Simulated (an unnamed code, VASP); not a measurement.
One calculation of YCdC4N4, two programs

The input INCAR:

```
SYSTEM = YCdC4N4
  ALGO = Normal
  EDIFF = 1E-6
  EDIFFG = -0.01
  ENCUT = 600
  GGA = PE
  IBRION = 2
  ISIF = 3
  ISMEAR = 0
  LASPH = .True.
  LCHARG = .False.
  LREAL = .False.
  LWAVE = .False.
  NELM = 80
  NSW = 100
  PREC = Accurate
  SIGMA = 0.1
```

File KPOINTS:

```
k-points
0
Gamma
  6 6 6
  0 0 0
```

The input POSCAR:

```
YCdC4N4
1.0
    6.6542172187      0.0000000000      0.0000000000
    0.0000000000      6.6542172187      0.0000000000
    0.0000000000      0.0000000000      6.6542172187
Y Cd C N
1 1 4 4
Direct
    0.0000000000      0.0000000000      0.0000000000
    0.5000000000      0.5000000000      0.5000000000
    0.2091566691      0.2091566691      0.2091566691
    0.2091566691      0.7908433309      0.7908433309
    0.7908433309      0.2091566691      0.7908433309
    0.7908433309      0.7908433309      0.2091566691
    0.3108593112      0.3108593112      0.3108593112
    0.3108593112      0.6891406888      0.6891406888
    0.6891406888      0.3108593112      0.6891406888
    0.6891406888      0.6891406888      0.3108593112
```

Input for the unnamed code:

```yaml
crystal:
  lattice:
    - [6.6542172187, 0.0, 0.0]
    - [0.0, 6.6542172187, 0.0]
    - [0.0, 0.0, 6.6542172187]
  atoms:
    - { symbol: "Y", position: [0.0, 0.0, 0.0] }
    - { symbol: Cd, position: [0.5, 0.5, 0.5] }
    - { symbol: C, position: [0.2091566691, 0.2091566691, 0.2091566691] }
    - { symbol: C, position: [0.2091566691, 0.7908433309, 0.7908433309] }
    - { symbol: C, position: [0.7908433309, 0.2091566691, 0.7908433309] }
    - { symbol: C, position: [0.7908433309, 0.7908433309, 0.2091566691] }
    - { symbol: "N", position: [0.3108593112, 0.3108593112, 0.3108593112] }
    - { symbol: "N", position: [0.3108593112, 0.6891406888, 0.6891406888] }
    - { symbol: "N", position: [0.6891406888, 0.3108593112, 0.6891406888] }
    - { symbol: "N", position: [0.6891406888, 0.6891406888, 0.3108593112] }
basis:
  ecutwfc: 420
kpoints:
  mp_grid: { grid: [6, 6, 6] }
hamiltonian:
  xc: pbe
scf:
  occupations: { method: gaussian, width: 0.1 }
output:
  forces: true
  stress: true
  eigenvalues: true
relax:
  adjacent_minimum: "off"
  f_tol: 0.01
  max_steps: 80
  cell: { stress_tol: 0.05 }
```

Alike in both runs: task relaxation of cell and atoms; functional PBE; k mesh 6 × 6 × 6; occupations gaussian, width 0.1 eV; no spin polarisation.

```csv
,VASP,unnamed code
version,VASP 6.6.1,unnamed code
potentials or method,"VASP PAW PBE potentials, release 64 (Y_sv, Cd, C, N)","scalar-relativistic, plane waves, PAW"
plane-wave cutoff (eV),600,420
valence electrons in the cell,59,67
```

```tsv
	VASP	unnamed code	unnamed code less VASP
gap on the k mesh at the Fermi level, each at its own relaxed structure (eV)	none	none	-
relaxed volume (Å³/atom)	29.65	29.60	-0.047
relaxed length of the cell vector where the two differ most in proportion (Å)	6.668	6.664	-0.0036
```

A gap of «none» marks a metal or a gap that the smearing closes. VASP's potentials hold 59 valence electrons a cell and the unnamed code's 67, so a difference there can come from the potentials and not from the codes.

Noted on VASP's run: the standard files for N, O and F lose accuracy on very short bonds.

Time and hardware:

- unnamed code: 93 s of wall time on 1 thread of an Arm Neoverse V2, started by `dft run input.yaml --threads 1 --pin off --max-ram 2560MiB --backend cpu --events-out ev --progress --plain --runs-dir out`.

Each run was timed once on a shared host, so it is rough. The unnamed code's time covers its whole relaxation, of 4 steps. The unnamed code was a development build.
